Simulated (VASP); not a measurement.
# Ru: single point with PBE

Crystal: Ru.

```
Ru
1.0
     0.00000    1.87990    1.87990
     1.87990    0.00000    1.87990
     1.87990    1.87990    0.00000
Ru
1
Direct
  0.00000 0.00000 0.00000
```

This isn't the form of Ru at room conditions, which is hcp.

```
Program                : VASP 6.6.1
Task                   : single point
Functional             : PBE
Potentials or basis    : VASP PAW PBE potentials, release 64 (Ru_pv)
Cutoff                 : 520 eV
k mesh                 : 23 × 23 × 23
Occupations            : fermi-dirac, width 0.05 eV
Spin                   : collinear spin, ferromagnetic start
Starting moments       : [1.0] μB
Dipole correction      : no
Further INCAR settings : ALGO = Normal; EDIFF = 1e-06; NBANDS = 17
```

| Property | Result |
| --- | --- |
| Pressure | 13.4 GPa |
| Band gap on the k mesh | zero (filled and empty bands overlap) |
| Net moment | 0.00 μB per cell |
| Valence electrons inside the program's atomic spheres | Ru 12.72 |

Levels at points of the mesh, in eV from the Fermi level:
Spin up:
| k point | band 3 | band 4 | band 5 | band 6 | band 7 | band 8 | band 9 | band 10 | band 11 | band 12 |
| --- | --- | --- | --- | --- | --- | --- | --- | --- | --- | --- |
| (0.00, 0.00, 0.00) | -42.44 | -8.05 | -2.68 | -2.68 | -2.68 | -0.15 | -0.15 | 10.50 | 15.02 | 20.89 |
Spin down:
```csv
k point,band 4,band 5,band 6,band 7,band 8,band 9,band 10,band 11
"(0.00, 0.00, 0.00)",-8.05,-2.68,-2.68,-2.68,-0.15,-0.15,10.50,15.02
```

Run time: 53 s on 1 thread of Intel(R) Xeon(R) 6975P-C (Granite Rapids), on a shared host, peak memory 0.23 GiB.

Caveat: the cell stands under pressure.
